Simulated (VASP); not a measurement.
Set up this calculation in VASP 6.6.1, as the native input.

```
Task                   : single point
Functional             : LDA
Potentials or basis    : VASP PAW LDA potentials, release 64 (Be, C, H, O)
Cutoff                 : 520 eV
k mesh                 : 3 × 2 × 1
Occupations            : fermi-dirac, width 0.15 eV
Spin                   : no spin polarisation
Dipole correction      : no
Further INCAR settings : ALGO = Normal; EDIFF = 1e-06; NBANDS = 48; NELMDL = -8
```

The structure of Be24HCO lies in POSCAR:

```
Be24HCO
1.0
    4.5800000000      0.0000000000      0.0000000000
    3.4350000000      5.9495950000      0.0000000000
    0.0000000000      0.0000000000     17.3826450000
Be C H O
24 1 1 1
Direct
   -0.1666626048      0.2222168064      0.0575286442
    0.3333373952      0.2222168064      0.0575286442
   -0.1666628149      0.5555504198      0.0575286442
    0.3333371851      0.5555504198      0.0575286442
   -0.1666630250      0.8888840333      0.0575286442
    0.3333369750      0.8888840333      0.0575286442
    0.0011252550     -0.0059836006      0.1613448356
    0.5308053909     -0.0227914673      0.1593025687
    0.0203106579      0.3103572596      0.1533195897
    0.4887933735      0.3312158223      0.1540444507
    0.0241571190      0.6594062285      0.1547232887
    0.4696795997      0.6697430665      0.1633583382
   -0.1914325837      0.2511095293      0.2563246272
    0.3386143561      0.2028373360      0.2562440871
   -0.1317914730      0.5361877573      0.2528211328
    0.3379902172      0.5467262898      0.2560715012
   -0.1544064528      0.8659917188      0.2590802493
    0.3497031971      0.8799590560      0.2634696848
   -0.0009605722      0.0194467018      0.3695927749
    0.5471150760     -0.0024707564      0.3723944198
    0.0555328101      0.3277029781      0.3882435613
    0.5159131524      0.3293501490      0.3630230037
    0.0395818569      0.6597423858      0.3598876926
    0.5489109504      0.6459935508      0.3608599267
    0.1337288710      0.1251009522      0.4612071408
    0.0087915018      0.3103740675      0.4720512902
    0.2172076447      0.0244218304      0.5200646967
```

One way to write it, as run:

INCAR

```
SYSTEM = Be24HCO
PREC = Accurate
ENCUT = 520
EDIFF = 1E-6
ISMEAR = -1
SIGMA = 0.15
LREAL = .FALSE.
LASPH = .TRUE.
NELM = 120
ALGO = Normal
ISIF = 2
LWAVE = .FALSE.
LCHARG = .TRUE.
GGA = CA
LELF = .TRUE.
LVHAR = .TRUE.
NBANDS = 48
GGA_COMPAT = .FALSE.
NELMDL = -8
```

KPOINTS

```
regular mesh
0
G
  3 2 1
  0 0 0
```

Potentials or basis: VASP PAW LDA potentials, release 64 (Be, C, H, O).

Command:

```console
$ cat potpaw_LDA.64/Be/POTCAR potpaw_LDA.64/C/POTCAR potpaw_LDA.64/H/POTCAR potpaw_LDA.64/O/POTCAR > POTCAR
$ mpirun -np 1 vasp_std > vasp.out
```

Results of the run:

- Largest force: 2.405 eV/Å
- Band gap on the k mesh: zero (an odd number of electrons rules out a gap without spin polarisation)

Caveat: the k points lie up to 0.53 Å⁻¹ apart, too coarse for converged energies and pressures of a metal; there is no dipole correction, which matters where the two faces differ.

Run time: 2.4 min on 1 thread of AMD EPYC 9R45 96-Core Processor (Zen 5), on a shared host, peak memory 0.45 GiB.
